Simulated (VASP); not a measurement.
AlP, 2 atoms in the cell. The cell holds a slab with vacuum, 2 atoms: a = 3.871 Å, b = 3.871 Å, c = 28.000 Å, α = 90.00°, β = 90.00°, γ = 120.00°. 

* Program: VASP 6.6.1
* Task: single point
* Functional: PBE
* Dispersion: D3(BJ)
* Potentials or basis: VASP PAW PBE potentials, release 64 (Al, P)
* Cutoff: 400 eV
* k mesh: 9 × 9 × 1
* Occupations: gaussian, width 0.02 eV
* Spin: no spin polarisation
* Dipole correction: yes
* Further INCAR settings: ALGO = Normal; EDIFF = 1e-06; NBANDS = 11; NELMDL = -8

Potentials or basis: VASP PAW PBE potentials, release 64 (Al, P).

Launch:

```sh
$ cat potpaw_PBE.64/Al/POTCAR potpaw_PBE.64/P/POTCAR > POTCAR
$ mpirun -np 1 vasp_std > vasp.out
```

Hardware: 1 thread of Intel Xeon 8481C, on a shared host.

Question: Estimate the wall time of this run.

Answer: Run time: 77 s on 1 thread of Intel Xeon 8481C, with other jobs on the host, peak memory 0.38 GiB. Counts: scf iterations 25, k points 12.
